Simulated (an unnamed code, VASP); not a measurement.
# Two plane-wave programs on MoW

```
Mo W
1.0
     3.25230    0.00000    0.00000
     0.00000    3.25230    0.00000
     0.00000    0.00000    3.25230
Mo W
1 1
Cartesian
  1.6261 1.6261 1.6261
  0.0000 0.0000 0.0000
```

Alike in both runs: task relaxation of cell and atoms; functional PBE; k mesh 6 × 6 × 6; occupations gaussian, width 0.1 eV; no spin polarisation.

|  | VASP | unnamed code |
| --- | --- | --- |
| version | VASP 6.6.1 | unnamed code |
| potentials or method | VASP PAW PBE potentials, release 64 (Mo_sv, W_sv) | scalar-relativistic, plane waves, PAW |
| plane-wave cutoff (eV) | 500 | 420 |
| valence electrons in the cell | 28 | 28 |

VASP gave:

```
gap on the k mesh at the Fermi level, each at its own relaxed structure (eV)  : none
relaxed volume (Å³/atom)                                                      : 15.97
relaxed length of the cell vector where the two differ most in proportion (Å) : 3.173
```

**Question.** Which values does the unnamed code return?

**Answer.** gap on the k mesh at the Fermi level, each at its own relaxed structure (eV): none; relaxed volume (Å³/atom): 15.94; relaxed length of the cell vector where the two differ most in proportion (Å): 3.171.

A gap of «none» marks a metal or a gap that the smearing closes.

Neither program's run includes spin-orbit coupling.

How long it took:

|  | VASP | unnamed code |
| --- | --- | --- |
| wall time | not given | 21 s |
| run on | 1 core | 1 thread |
| processor | Intel Xeon 8481C | Intel Xeon at 2.5 GHz (Skylake/Cascade Lake) |
| launch command | `mpirun -np 1 vasp_std > vasp.out` | `dft run input.yaml --threads 1 --pin off --max-ram 2560MiB --backend cpu --events-out ev --progress --plain --runs-dir out` |

Each run was timed once on a shared host, so it is rough. The unnamed code's time covers its whole relaxation, of 5 steps. The unnamed code was a development build.
